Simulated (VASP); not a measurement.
# BiIr (rocksalt type) (Fm-3m) in VASP: electric field gradients with PBE

Aim: the electric field gradients of BiIr (rocksalt type) with PBE.

All numbers are computed with VASP 6.6.1; they aren't measurements. Logs are shortened: lines on timing, memory, paths and dates and some standing lists are left out, and cuts for length are marked.

### 1 The cell of the first run

Symmetry: Fm-3m, No. 225, cubic system. Conventional cell: a = 5.625 Å, b = 5.625 Å, c = 5.625 Å, α = 90.00°, β = 90.00°, γ = 90.00°. Within 3.7 Å of Ir (site symmetry m-3m) lie 6 Bi at 2.81 Å. Bi (site symmetry m-3m) has 6 Ir at 2.81 Å within 3.7 Å.

### 2 Electric field gradients, PBE

Input file INCAR:

```
  PREC = Accurate
  ENCUT = 400
  EDIFF = 1E-8
  ISMEAR = -1
  SIGMA = 0.08
  LREAL = F
  LASPH = T
  NELM = 120
  ALGO = Normal
  ISIF = 2
  LWAVE = F
  LCHARG = F
  GGA = PE
  LEFG = T
  NBANDS = 19
  GGA_COMPAT = F
```

Input file KPOINTS:

```
Automatic mesh
0
Gamma
  4 4 4
```

Input file POSCAR:

```
BiIr
1.0
    0.0000000000      2.8125374703      2.8125374703
    2.8125374703      0.0000000000      2.8125374703
    2.8125374703      2.8125374703      0.0000000000
Ir Bi
1 1
Direct
    0.0000000000      0.0000000000      0.0000000000
    0.5000000000      0.5000000000      0.5000000000
```

Potentials or basis: VASP PAW PBE potentials, release 64 (Ir, Bi_d).

The run is started by

```console
> cat potpaw_PBE.64/Ir/POTCAR potpaw_PBE.64/Bi_d/POTCAR > POTCAR
> mpirun -np 1 vasp_std > vasp.out
```

OUTCAR:

```text
PREC = Accurate
   ENCUT = 400
   EDIFF = 1E-8
   ISMEAR = -1
   LREAL = F
   LASPH = T
   NELM = 120
   ISIF = 2
   GGA = PE

 ion  position               nearest neighbor table
   1  0.000  0.000  0.000-   2 2.81   2 2.81   2 2.81   2 2.81   2 2.81   2 2.81
   2  0.500  0.500  0.500-   1 2.81   1 2.81   1 2.81   1 2.81   1 2.81   1 2.81

  LATTYP: Found a face centered cubic cell.
 ALAT       =     5.6250749406

  Lattice vectors:

 A1 = (   0.0000000000,   2.8125374703,   2.8125374703)
 A2 = (   2.8125374703,   0.0000000000,   2.8125374703)
 A3 = (   2.8125374703,   2.8125374703,   0.0000000000)

Analysis of symmetry for initial positions (statically):
=====================================================================
 Subroutine PRICEL returns:
 Original cell was already a primitive cell.

 Routine SETGRP: Setting up the symmetry group for a
 face centered cubic supercell.

 Subroutine GETGRP returns: Found 48 space group operations
 (whereof 48 operations were pure point group operations)
 out of a pool of 48 trial point group operations.

The static configuration has the point symmetry O_h .

Analysis of symmetry for dynamics (positions and initial velocities):
=====================================================================
 Subroutine PRICEL returns:
 Original cell was already a primitive cell.

 Routine SETGRP: Setting up the symmetry group for a
 face centered cubic supercell.

 Subroutine GETGRP returns: Found 48 space group operations
 (whereof 48 operations were pure point group operations)
 out of a pool of 48 trial point group operations.

The dynamic configuration has the point symmetry O_h .

 Subroutine INISYM returns: Found 48 space group operations
 (whereof 48 operations are pure point group operations),
 and found     1 'primitive' translations

----------------------------------------------------------------------------------------

                                     Primitive cell

  volume of cell :      44.4964

  direct lattice vectors                    reciprocal lattice vectors
     0.000000000  2.812537470  2.812537470    -0.177775409  0.177775409  0.177775409
[... 102 lines left out ...]
  volume of cell :       44.50
 maximum number of plane-waves:       869
 NGX is ok and might be reduce to    28

 number of electron      23.9999991 magnetization

 Free energy of the ion-electron system (eV)
  ---------------------------------------------------
  ext. energy  EPLUGINS =         0.00000000
  ---------------------------------------------------
  free energy    TOTEN  =       -11.79341855 eV

  energy without entropy =      -11.76235579  energy(sigma->0) =      -11.77788717

 E-fermi :   7.8002     XC(G=0): -11.5454

 val. band max:        7.7463124027   @ k =   0.5000   0.5000   0.0000
 cond. band min:       8.1360191162   @ k =  -0.2500   0.5000   0.2500
 fundamental gap:      0.3897067135
 Fermi energy:         7.8002230355

 k-point     1 :       0.0000    0.0000    0.0000
  band No.  band energies     occupation
      1     -14.6463      2.00000
      2     -14.6463      2.00000
      3     -14.5887      2.00000
      4     -14.5887      2.00000
      5     -14.5887      2.00000
      6      -4.7846      2.00000
[... 153 lines left out ...]
      6      -2.6014      2.00000
[... 11 lines left out ...]
     18      17.9798      0.00000
     19      22.2263      0.00000

------------------------ aborting loop because EDIFF is reached ----------------------------------------

  FORCE on cell =-STRESS in cart. coord.  units (eV):
  Direction    XX          YY          ZZ          XY          YZ          ZX
  --------------------------------------------------------------------------------------
  -------------------------------------------------------------------------------------
  Total       -0.3403984     -0.3403984     -0.3403984      0.0000000      0.0000000      0.0000000
  in kB      -12.2566886    -12.2566886    -12.2566886      0.0000000      0.0000000      0.0000000
  external PRESSURE =     -12.2566886 kB  Pullay stress =       0.0000000 kB

 VOLUME and BASIS-vectors are now :
 -----------------------------------------------------------------------------
  energy-cutoff  :      400.00
  volume of cell :       44.50
      direct lattice vectors                 reciprocal lattice vectors
     0.000000000  2.812537470  2.812537470    -0.177775409  0.177775409  0.177775409
     2.812537470  0.000000000  2.812537470     0.177775409 -0.177775409  0.177775409
     2.812537470  2.812537470  0.000000000     0.177775409  0.177775409 -0.177775409

 POSITION                                       TOTAL-FORCE (eV/Angst)
 -----------------------------------------------------------------------------------
      0.00000      0.00000      0.00000         0.000000      0.000000     -0.000000
      2.81254      2.81254      2.81254         0.000000     -0.000000      0.000000
 -----------------------------------------------------------------------------------
    total drift:                                0.000000      0.000000      0.000000

  FREE ENERGIE OF THE ION-ELECTRON SYSTEM (eV)
  ---------------------------------------------------
  free  energy   TOTEN  =       -11.7934185508 eV

  energy  without entropy=      -11.7623557928  energy(sigma->0) =      -11.77788717

 Electric field gradients (V/A^2)
---------------------------------------------------------------------
 ion       V_xx      V_yy      V_zz      V_xy      V_xz      V_yz
---------------------------------------------------------------------
   1       0.000     0.000     0.000    -0.000    -0.000    -0.000
   2      -0.000    -0.000    -0.000    -0.001    -0.001    -0.001
---------------------------------------------------------------------

 Electric field gradients after diagonalization (V/A^2)
 (convention: |V_zz| > |V_xx| > |V_yy|)
----------------------------------------------------------------------
 ion       V_xx      V_yy      V_zz     asymmetry (V_yy - V_xx)/ V_zz
----------------------------------------------------------------------
   1       0.000     0.000    -0.000       0.000
   2       0.001     0.001    -0.001       0.000
----------------------------------------------------------------------

           NMR quadrupolar parameters

 Cq : quadrupolar parameter    Cq=e*Q*V_zz/h
 eta: asymmetry parameters     (V_yy - V_xx)/ V_zz
 Q  : nuclear electric quadrupole moment in mb (millibarn)
----------------------------------------------------------------------
 ion       Cq(MHz)       eta       Q (mb)
----------------------------------------------------------------------
   1      -0.000       0.000       1.000
   2      -0.000       0.000       1.000
----------------------------------------------------------------------
```

OSZICAR:

```text
N       E                     dE             d eps       ncg     rms          rms(c)
DAV:   1     0.208459106919E+03    0.20846E+03   -0.10489E+04   304   0.122E+03
DAV:   2     0.265502101938E+01   -0.20580E+03   -0.19905E+03   307   0.368E+02
DAV:   3    -0.115648682823E+02   -0.14220E+02   -0.14122E+02   340   0.108E+02
DAV:   4    -0.119221415521E+02   -0.35727E+00   -0.35710E+00   361   0.176E+01
DAV:   5    -0.119358350527E+02   -0.13694E-01   -0.13693E-01   375   0.329E+00    0.582E+00
DAV:   6    -0.118207969236E+02    0.11504E+00   -0.25495E-01   361   0.518E+00    0.266E+00
DAV:   7    -0.117970882329E+02    0.23709E-01   -0.56971E-02   396   0.256E+00    0.134E+00
DAV:   8    -0.117937321364E+02    0.33561E-02   -0.19871E-02   377   0.131E+00    0.187E-01
DAV:   9    -0.117934003683E+02    0.33177E-03   -0.18496E-03   364   0.592E-01    0.353E-02
DAV:  10    -0.117934155842E+02   -0.15216E-04   -0.60202E-05   406   0.983E-02    0.167E-02
DAV:  11    -0.117934188256E+02   -0.32413E-05   -0.81301E-06   331   0.290E-02    0.281E-03
DAV:  12    -0.117934186740E+02    0.15159E-06   -0.51740E-07   375   0.607E-03    0.140E-03
DAV:  13    -0.117934185855E+02    0.88469E-07   -0.56372E-08   361   0.265E-03    0.152E-04
DAV:  14    -0.117934185350E+02    0.50501E-07   -0.32844E-09   202   0.623E-04    0.123E-04
DAV:  15    -0.117934185494E+02   -0.14344E-07   -0.50595E-10   176   0.236E-04    0.536E-05
DAV:  16    -0.117934185508E+02   -0.14884E-08   -0.13912E-10   179   0.134E-04
   1 F= -.11793419E+02 E0= -.11777887E+02  d E =-.310628E-01
```

stdout:

```text
POSCAR found type information on POSCAR IrBi
 POSCAR found :  2 types and       2 ions
 scaLAPACK will be used
 LDA part: xc-table for (Slater+PW92), standard interpolation
 POSCAR, INCAR and KPOINTS ok, starting setup
 FFT: planning ... GRIDC
 FFT: planning ... GRID_SOFT
 FFT: planning ... GRID
 WAVECAR not read
 entering main loop
ion   1

ion   2
```

Wall time 11 s (1 thread of Intel Xeon (Emerald Rapids), shared host); peak memory 0.15 GiB.

What came out:

```
Free energy                             : -11.7934 eV
Pressure                                : -1.2 GPa
Band gap on the k mesh                  : zero (bands 12 and 13 overlap by 2.75 eV)
Largest electric field gradient by atom : under 0.05 V/Å² on every atom
```

Caveat: the k points lie up to 0.48 Å⁻¹ apart, too coarse for converged energies and pressures of a metal; spin-orbit coupling is left out, which moves the levels of the heavy elements.

The gap in the log of VASP goes by the Fermi energy; the results here count the filled bands.